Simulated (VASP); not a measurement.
Here is a VASP 6.6.1 calculation.

File INCAR:

```
ALGO = Normal
EDIFF = 1E-6
ENCUT = 520
GGA = PE
ISIF = 2
ISMEAR = 0
LASPH = T
LCHARG = F
LREAL = F
LWAVE = F
NBANDS = 41
NELM = 100
PREC = Accurate
SIGMA = 0.1
```

Contents of KPOINTS:

```
k-points
0
Gamma
  2 3 3
```

POSCAR

```
Al5GaAs6
1.0
   -0.0006348818     -0.0001725105      6.6436491579
    7.0011229605     -0.0000329932     -0.0006622843
   -3.5005903445      6.0633676450      0.0001758684
Al Ga As
5 1 6
Direct
    0.9992632478      0.3335463649      0.3335529384
    0.9992524064     -0.0000052153      0.6664225110
    0.9992550441      0.6663884850     -0.0000023162
    0.5000810264      0.6667007210      0.3333304024
    0.5000895391      0.3333635752      0.6666975380
    0.5006164503      0.0000871733      0.0000270464
    0.3737678749      0.3341702672      0.3341670780
    0.3737553251      1.0000068144      0.6658448988
    0.3737552068      0.6658663425      0.0000020559
    0.8739717596      0.6666307239      0.3333382683
    0.8739699439      0.3332985834      0.6666444488
    0.8762221754     -0.0000538353     -0.0000248699
```

Potentials or basis: VASP PAW PBE potentials, release 64 (Al, Ga_d, As).

Command:

```sh
$ cat potpaw_PBE.64/Al/POTCAR potpaw_PBE.64/Ga_d/POTCAR potpaw_PBE.64/As/POTCAR > POTCAR
$ mpirun -np 1 vasp_std > vasp.out
```

Question: What does it give for the band gap on the k mesh?

Answer: 1.35 eV.

Question: Predict the pressure.

Answer: 0.2 GPa.

Forces on the atoms (eV/Å):
```
Al   0.000  0.001  0.006
Al   0.000 -0.001  0.006
Al  -0.001  0.000  0.006
Al   0.000  0.000 -0.007
Al   0.000 -0.001 -0.008
Ga  -0.002 -0.001 -0.003
As  -0.003 -0.005  0.002
As  -0.004  0.006  0.003
As   0.008  0.000  0.003
As   0.001 -0.001  0.001
As   0.000  0.000  0.001
As   0.001  0.001 -0.009
```

Caveat: the k points lie up to 0.47 Å⁻¹ apart. A k mesh can miss the band edges.

Cost: the PBE single point behind this (12 atoms in its input) took 2.3 min of wall time on one MPI rank of virtual AMD Turin. The host was shared, so the time is rough.
